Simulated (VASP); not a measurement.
A run of VASP 6.6.1 is set up as follows.

File INCAR:

```
SYSTEM = Li8Nb7WO24
ALGO = Normal
EDIFF = 1E-8
ENCUT = 650
GGA = PE
GGA_COMPAT = .FALSE.
ISIF = 2
ISMEAR = -1
ISPIN = 2
LASPH = .TRUE.
LCHARG = .FALSE.
LEFG = .TRUE.
LMAXMIX = 4
LORBIT = 11
LREAL = .FALSE.
LWAVE = .FALSE.
MAGMOM = 0 0 0 0 0 0 0 0 0.03 0.01 0.02 0.02 0.01 0.06 0.01 0 0 0 0 0 0 0 0 -0.01 0.02 0.02 0.02 0 0 0 0 0 0 0.01 0 0 0 0 0 0.31
NBANDS = 166
NELM = 200
NUPDOWN = 1.0
PREC = Accurate
SIGMA = 0.01
```

KPOINTS

```
Automatic mesh
0
Gamma
  1 1 1
  0.25 0.25 0.25
```

File POSCAR:

```
Li8Nb7WO24
1.0
    2.5949501352      1.4981951591      4.6722232478
   -5.1899002704      2.9963903182      9.3444464955
    0.0000000000     -5.9927806363      9.3444464955
Li Nb O W
8 7 24 1
Direct
    0.7183582900      0.3591791400      0.3591791400
    0.2183582900      0.1091791400      0.1091791400
    0.7183582900      0.3591791400      0.8591791400
    0.2183582900      0.1091791400      0.6091791400
    0.7183582900      0.8591791400      0.3591791400
    0.2183582900      0.6091791400      0.1091791400
    0.7183582900      0.8591791400      0.8591791400
    0.2183582900      0.6091791400      0.6091791400
    0.9994820100      0.4997410100      0.4997410100
    0.4994820100      0.2497410100      0.2497410100
    0.9994820100      0.4997410100      0.9997410100
    0.9994820100      0.9997410100      0.4997410100
    0.4994820100      0.7497410100      0.2497410100
    0.9994820100      0.9997410100      0.9997410100
    0.4994820100      0.7497410100      0.7497410100
    0.2789058900      0.3209637500      0.4447556600
    0.6419275000      0.4447556600      0.1394529400
    0.8895113200      0.1394529400      0.3209637500
    0.3895113200      0.0709637500      0.3894529400
    0.7789058900      0.1947556600      0.0709637500
    0.1419275000      0.3894529400      0.1947556600
    0.2789058900      0.3209637500      0.9447556600
    0.6419275000      0.4447556600      0.6394529400
    0.8895113200      0.1394529400      0.8209637500
    0.3895113200      0.0709637500      0.8894529400
    0.7789058900      0.1947556600      0.5709637500
    0.1419275000      0.3894529400      0.6947556600
    0.2789058900      0.8209637500      0.4447556600
    0.6419275000      0.9447556600      0.1394529400
    0.8895113200      0.6394529400      0.3209637500
    0.3895113200      0.5709637500      0.3894529400
    0.7789058900      0.6947556600      0.0709637500
    0.1419275000      0.8894529400      0.1947556600
    0.2789058900      0.8209637500      0.9447556600
    0.6419275000      0.9447556600      0.6394529400
    0.8895113200      0.6394529400      0.8209637500
    0.3895113200      0.5709637500      0.8894529400
    0.7789058900      0.6947556600      0.5709637500
    0.1419275000      0.8894529400      0.6947556600
    0.4994820100      0.2497410100      0.7497410100
```

Potentials or basis: VASP PAW PBE potentials, release 64 (Li_sv, Nb_sv, O, W_sv).

The run is started by

```sh
$ cat potpaw_PBE.64/Li_sv/POTCAR potpaw_PBE.64/Nb_sv/POTCAR potpaw_PBE.64/O/POTCAR potpaw_PBE.64/W_sv/POTCAR > POTCAR
$ mpirun -np 1 vasp_std > vasp.out
```

Q: Predict the largest force.

A: 1.318 eV/Å.

Q: Estimate the pressure.

A: -1.1 GPa.

Stress tensor (GPa, compression positive):
```
-1.04  0.10 -0.02
 0.10 -0.92 -0.01
-0.02 -0.01 -1.32
```

Caveat: the k points lie up to 1.14 Å⁻¹ apart, too coarse for converged energies, forces and pressures; without QUAD_EFG the Cq values of the log hold for a quadrupole moment of 1 mb, not for the nuclei; the total moment is fixed, so each spin has its own Fermi level and the state may be an excited one.

Timing: the VASP run behind this (40 atoms in its input) took 46 min on one MPI rank of Intel Xeon 8259CL. The host was shared, so the time is rough.
